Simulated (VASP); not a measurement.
Crystal: AlN.

```
Al N
1.0
     3.11076    0.00000    0.00000
    -1.55538    2.69400    0.00000
     0.00000    0.00000    4.97877
Al N
2 2
Direct
  0.33333 0.66667 0.00157
  0.66667 0.33333 0.50157
  0.33333 0.66667 0.38343
  0.66667 0.33333 0.88343
```

Program: VASP 6.6.1. Alike in all runs: task single point; potentials or basis VASP PAW PBE potentials, release 64 (Al, N); no spin polarisation; cell as given; k mesh 8 × 8 × 6; cutoff (eV) 600; smearing gaussian 0.05 eV.

Problem. Order these runs on this cell by their pressure, lowest first.
A. level PBE+D4
B. level revPBE
C. level PBEsol+D3(BJ)

Solution. C (-3.1 GPa), A (-1.0 GPa), B (6.2 GPa).

Caveats: the PAW data sets were made with another functional, which shifts forces and pressure a little (at least some runs); the cell stands under pressure (at least some runs); the cell stands under tension (at least some runs).

Wall times with 4 atoms in the input: PBEsol+D3(BJ) single point, 48 s; revPBE single point, 52 s; PBE+D4 single point, 61 s. They ran on one MPI rank of Intel Xeon 8259CL. This isn't a like-for-like benchmark. The hosts were shared with other jobs.
